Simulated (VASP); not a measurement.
## SnO: single point with PBE+D3(BJ)

System: SnO, a slab with vacuum.

```
Sn O
1.0
     4.72297    0.00000    0.00000
     0.00000    4.72297    0.00000
     0.00000    0.00000   18.95500
Sn O
4 4
Direct
  0.00000 0.00000 0.25659
  0.50000 0.50000 0.25659
  0.70000 0.90000 0.44269
  0.20000 0.40000 0.44269
  0.00000 0.50000 0.27578
  0.50000 0.00000 0.23740
  0.70000 0.40000 0.46188
  0.20000 0.90000 0.42350
```

This cell differs from its parent crystal: layers slid over each other.

```
Program                : VASP 6.6.1
Task                   : single point
Functional             : PBE
Dispersion             : D3(BJ)
Potentials or basis    : VASP PAW PBE potentials, release 64 (Sn_d, O)
Cutoff                 : 520 eV
k mesh                 : 7 × 7 × 1
Occupations            : gaussian, width 0.05 eV
Spin                   : no spin polarisation
Dipole correction      : yes
Further INCAR settings : ALGO = Normal; EDIFF = 1e-06; NBANDS = 50; NELMDL = -8
```

```
Largest force              : 0.408 eV/Å
Band gap on the k mesh     : zero (bands 40 and 41 overlap by 0.08 eV)
Dispersion energy per atom : -0.146 eV
```

Forces on the atoms (eV/Å):
```
Sn   0.034 -0.055  0.377
Sn   0.038  0.034  0.405
Sn  -0.038 -0.034 -0.405
Sn  -0.034  0.055 -0.377
O   -0.065 -0.102 -0.147
O   -0.091  0.011 -0.052
O    0.091 -0.011  0.052
O    0.065  0.102  0.147
```

Levels at points of the mesh, in eV from the Fermi level:
```
           k point  band 36  band 37  band 38  band 39  band 40  band 41  band 42  band 43  band 44  band 45
(0.00, 0.00, 0.00)    -4.03    -4.01    -3.62    -2.84    -2.59     0.55     1.37     1.68     2.34     2.99
```

Run time: 19 min on 1 thread of Oxide Virtual Turin-like Processor (shared host), peak memory 0.63 GiB.

Caveat: the cell differs from its parent crystal (layers slid over each other); spin-orbit coupling is left out, which moves the levels of the heavy elements.
